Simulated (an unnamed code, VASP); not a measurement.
# ZnReH in VASP and in the unnamed code

```
Zn Re H
1.0
     2.74961    0.00000    0.00000
     0.00000    2.74961    0.00000
     0.00000    0.00000    4.27932
Zn Re H
1 1 1
Cartesian
  0.0000 0.0000 0.0000
  1.3748 1.3748 2.1397
  0.0000 0.0000 2.1397
```

Alike in both runs: functional PBE; k mesh 8 × 8 × 4; occupations gaussian, width 0.1 eV; no spin polarisation.

The unnamed code relaxed the structure, and its values are those at the end. VASP's run is a single point on that final structure, the one shown.

|  | VASP | unnamed code |
| --- | --- | --- |
| version | VASP 6.6.1 | unnamed code |
| potentials or method | VASP PAW PBE potentials, release 64 (Zn, Re, H) | scalar-relativistic, plane waves, PAW |
| plane-wave cutoff (eV) | 520 | 420 |
| valence electrons in the cell | 20 | 28 |

```csv
,VASP,unnamed code,unnamed code less VASP
gap on the k mesh at the Fermi level (eV),none,none,-
pressure (GPa),0.7,0.1,-0.52
```

A gap of «none» marks a metal or a gap that the smearing closes. VASP's potentials hold 20 valence electrons a cell and the unnamed code's 28, so a difference there can come from the potentials and not from the codes.

The k mesh is coarse, so the values compare programs but aren't converged. Spin-orbit coupling is off throughout.

Run times:

- unnamed code: 19 s of wall time on 1 thread of an Arm Neoverse V1, started by `dft run input.yaml --threads 1 --pin off --max-ram 2560MiB --backend cpu --events-out ev --progress --plain --runs-dir out`.

Each run was timed once on a host shared with other jobs, which can slow it. The unnamed code's time covers its whole relaxation, of 9 steps. The unnamed code was a development build. These times show the scale of the cost.
